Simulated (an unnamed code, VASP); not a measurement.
## BeS: VASP beside the unnamed code

POSCAR

```
BeS
1.0
   -0.0439116223      2.4390807326      2.4390807326
    2.4390807326     -0.0439116223      2.4390807326
    2.4390807326      2.4390807326     -0.0439116223
Be S
1 1
Direct
   -0.0007921411     -0.0007921411     -0.0007921411
    0.2507921411      0.2507921411      0.2507921411
```

The input INCAR.step1:

```
PREC     = Accurate       # precision mode
ENCUT    = 520            # plane-wave cutoff, eV
ISMEAR   = 0              # smearing method
SIGMA    = 0.01           # smearing width, eV
LREAL    = False          # projectors in reciprocal space
LASPH    = True           # aspherical terms in the spheres
NELM     = 80             # most SCF steps
NBANDS   = 11             # bands
GGA      = PE             # functional
ALGO     = Normal         # electronic algorithm
EDIFF    = 1E-4           # SCF threshold, eV
LWAVE    = True           # write WAVECAR
LCHARG   = False          # write CHGCAR
```

File INCAR.step2:

```
PREC     = Accurate       # precision mode
ENCUT    = 520            # plane-wave cutoff, eV
EDIFF    = 1E-6           # SCF threshold, eV
ISMEAR   = 0              # smearing method
SIGMA    = 0.01           # smearing width, eV
LREAL    = False          # projectors in reciprocal space
LASPH    = True           # aspherical terms in the spheres
NELM     = 80             # most SCF steps
ALGO     = Normal         # electronic algorithm
ISIF     = 2              # what is computed and relaxed
LWAVE    = False          # write WAVECAR
LCHARG   = False          # write CHGCAR
METAGGA  = R2SCAN         # meta-GGA
LMIXTAU  = True         
NBANDS   = 11             # bands
ISTART   = 1
```

KPOINTS

```
Automatic mesh
0
Gamma
  10 10 10
```

Input for the unnamed code:

```yaml
crystal:
  lattice:
    - [-0.0439116223, 2.4390807326, 2.4390807326]
    - [2.4390807326, -0.0439116223, 2.4390807326]
    - [2.4390807326, 2.4390807326, -0.0439116223]
  atoms:
    - { symbol: Be, position: [-0.0007921411, -0.0007921411, -0.0007921411] }
    - { symbol: S, position: [0.2507921411, 0.2507921411, 0.2507921411] }
kpoints:
  mp_grid: { grid: [10, 10, 10] }
  band_path:
    path:
      - [0.0, 0.0, 0.0]
      - [-0.5, -0.5, 0.0]
      - [-0.375, -0.375, 0.25]
      - [-0.375, 0.0, 0.375]
      - [0.0, 0.0, 0.5]
      - [-0.5, -0.25, 0.25]
      - [-0.0375, 0.0, 0.0375]
      - [0.0, 0.5, 0.5]
    npoints: 1
hamiltonian:
  xc: r2scan
scf:
  occupations: { method: fixed }
  n_extra_bands: 4
output:
  forces: true
  stress: true
  eigenvalues: true
```

Change from the starting cell: epitaxial_111 strain +2.0%.

Alike in both runs: task single point; functional r2SCAN; k mesh 10 × 10 × 10; no spin polarisation.

|  | VASP | unnamed code |
| --- | --- | --- |
| version | VASP 6.6.1 | unnamed code |
| potentials or method | VASP PAW PBE potentials, release 64 (Be, S) | plane waves, PAW |
| plane-wave cutoff (eV) | 520 | 500 |
| occupations | gaussian, width 0.01 eV | fixed |
| valence electrons in the cell | 8 | 8 |

|  | VASP | unnamed code | unnamed code less VASP |
| --- | --- | --- | --- |
| gap on the k mesh at the Fermi level (eV) | 3.54 | 3.53 | -0.009 |
| pressure (GPa) | -2.7 | -2.9 | -0.24 |
| traceless stress, the component that is largest in VASP (GPa) | 1.45 | 1.46 | +0.007 |

VASP's potentials were made for PBE, not for r2SCAN.

Time and hardware:

- unnamed code: 3 s of wall time on 2 threads of an AMD EPYC 7R13 (Zen 3), started by `dft run input.yaml --threads 2 --pin off --max-ram 29491MiB --backend cpu --events-out ev --progress --plain --runs-dir out`.

Each run was timed once on a shared host, so it is rough. A run may also have computed things that aren't shown. The unnamed code was a development build.
